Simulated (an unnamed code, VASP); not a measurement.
One calculation of Bi2Te3, two programs

```
Bi Te
1.0
     2.19368    1.26652    9.87991
    -2.19368    1.26652    9.87991
     0.00000   -2.53304    9.87991
Bi Te
2 3
Direct
  0.81200 0.81200 0.81200
  0.40200 0.40200 0.40200
  0.61100 0.61100 0.61100
  0.20000 0.20000 0.20000
  0.00000 0.00000 0.00000
```

Change from the starting cell: volume scaled by 0.98.

Alike in both runs: task single point; functional PBE; k mesh 8 × 8 × 8; occupations fermi-dirac, width 0.08 eV; no spin polarisation.

```csv
,VASP,unnamed code
version,VASP 6.6.1,unnamed code
potentials or method,"VASP PAW PBE potentials, release 64 (Bi_d, Te), cutoff 520 eV","all-electron LAPW, scalar-relativistic"
```

```csv
,VASP,unnamed code,unnamed code less VASP
pressure (GPa),2.8,2.8,+0.05
"traceless stress, the component that is largest in VASP (GPa)",-0.60,-0.59,+0.009
rms of the force components (eV/Å),0.534,0.531,-0.0033
```

Atom by atom the forces differ by 0.004 eV/Å (rms over components). The unnamed code ran all-electron here, and VASP with PAW potentials.

Spin-orbit coupling is off throughout.

Time and hardware:

|  | VASP | unnamed code |
| --- | --- | --- |
| wall time | not given | 234 s |
| run on | 1 core | 2 threads |
| processor | Intel Xeon 6975P-C (Granite Rapids) | Intel Xeon Platinum 8259CL (Skylake/Cascade Lake) |
| launch command | `mpirun -np 1 vasp_std > vasp.out` | `dft run input.yaml --threads 2 --pin off --max-ram 6144MiB --backend cpu --events-out ev --progress --plain --runs-dir out` |

Each run was timed once on a host shared with other jobs, which can slow it. A time includes anything else that the run computed. The unnamed code was a development build. These times show the scale of the cost.
